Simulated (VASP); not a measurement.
Ag: relaxation of volume and atoms at fixed shape with PBEsol

The system is Ag.

```
Ag
1.0
     0.00000    2.04275    2.04275
     2.04275    0.00000    2.04275
     2.04275    2.04275    0.00000
Ag
1
Direct
  0.00000 0.00000 0.00000
```

```json
{
  "Program": "VASP 6.6.1",
  "Task": "relaxation of volume and atoms at fixed shape",
  "Functional": "PBEsol",
  "Potentials or basis": "VASP PAW PBE potentials, release 64 (Ag)",
  "Cutoff": "500 eV",
  "k mesh": "20 × 20 × 20",
  "Occupations": "fermi-dirac, width 0.02 eV",
  "Spin": "no spin polarisation",
  "Dipole correction": "no",
  "Further INCAR settings": "ALGO = Normal; EDIFF = 1e-07; IBRION = 2; EDIFFG = -0.03; NSW = 80; ISIF = 8"
}
```

* Relaxed volume: 16.63 Å³/atom
* Relaxed cell: a = 2.865 Å, b = 2.865 Å, c = 2.865 Å, α = 60.00°, β = 60.00°, γ = 60.00°
* Space group after relaxing (to 0.1 Å): Fm-3m (No. 225)
* Energy gained by relaxing: 3.6 meV/atom
* Ionic steps: 3
* Pressure after relaxing: 0.0 GPa
* Band gap on the k mesh: zero (an odd number of electrons rules out a gap without spin polarisation)

The path:
| step | energy change (eV) | largest force (eV/Å) | pressure (GPa) | volume (Å³) |
| --- | --- | --- | --- | --- |
| 1 | 0.0000 | 0.0000 | -2.71 | 17.05 |
| 2 | -0.0017 | 0.0000 | 2.19 | 16.35 |
| 3 | -0.0036 | 0.0000 | 0.00 | 16.63 |

Final structure:
```
Ag
1.0
     0.00000    2.02611    2.02611
     2.02611    0.00000    2.02611
     2.02611    2.02611    0.00000
Ag
1
Cartesian
  0.0000 0.0000 0.0000
```

Levels at points of the mesh, in eV from the Fermi level:
| k point | band 2 | band 3 | band 4 | band 5 | band 6 | band 7 | band 8 | band 9 |
| --- | --- | --- | --- | --- | --- | --- | --- | --- |
| (0.00, 0.00, 0.00) | -4.85 | -4.85 | -4.85 | -3.75 | -3.75 | 16.05 | 19.77 | 19.77 |
| (0.50, 0.00, 0.00) | -4.87 | -4.87 | -2.92 | -2.92 | -0.52 | 3.74 | 15.29 | 18.08 |
| (0.50, 0.50, 0.00) | -6.42 | -2.95 | -2.70 | -2.70 | 1.53 | 6.92 | 10.74 | 10.74 |

Run time: 51 s on 1 thread of Intel Xeon 8481C, with other jobs on the host, peak memory 0.18 GiB.

Caveat: the PAW data sets were made with another functional, which shifts forces and pressure a little.
